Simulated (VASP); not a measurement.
MgSe, 2 atoms in the cell. It takes space group P-6m2 (No. 187, hexagonal). The conventional cell has a = 4.490 Å, b = 4.490 Å, c = 2.759 Å, α = 90.00°, β = 90.00°, γ = 120.00°. Within 3.6 Å of Mg (site symmetry -6m2) lie 2 Mg at 2.76 Å and 6 Se at 2.94 Å. Se (site symmetry -6m2) has 2 Se at 2.76 Å and 6 Mg at 2.94 Å within 3.6 Å. 

| Quantity | Value |
| --- | --- |
| Program | VASP 6.6.1 |
| Task | single point |
| Functional | PBE |
| Potentials or basis | VASP PAW PBE potentials, release 64 (Mg, Se) |
| Cutoff | 600 eV |
| k mesh | 7 × 7 × 10 |
| Occupations | gaussian, width 0.026 eV |
| Spin | no spin polarisation |
| Dipole correction | no |
| Further INCAR settings | ALGO = Normal; EDIFF = 1e-06; NBANDS = 11 |

Potentials or basis: VASP PAW PBE potentials, release 64 (Mg, Se).

Run with:

```bash
$ cat potpaw_PBE.64/Mg/POTCAR potpaw_PBE.64/Se/POTCAR > POTCAR
$ mpirun -np 1 vasp_std > vasp.out
```

Hardware: 1 thread of Intel(R) Xeon(R) Platinum 8375C CPU @ 2.90GHz (Ice Lake), with other jobs on the host.

Estimate the wall time of this run.

Run time: 17 s on 1 thread of Intel(R) Xeon(R) Platinum 8375C CPU @ 2.90GHz (Ice Lake), with other jobs on the host, peak memory 0.19 GiB. Counts: scf iterations 12, k points 48.
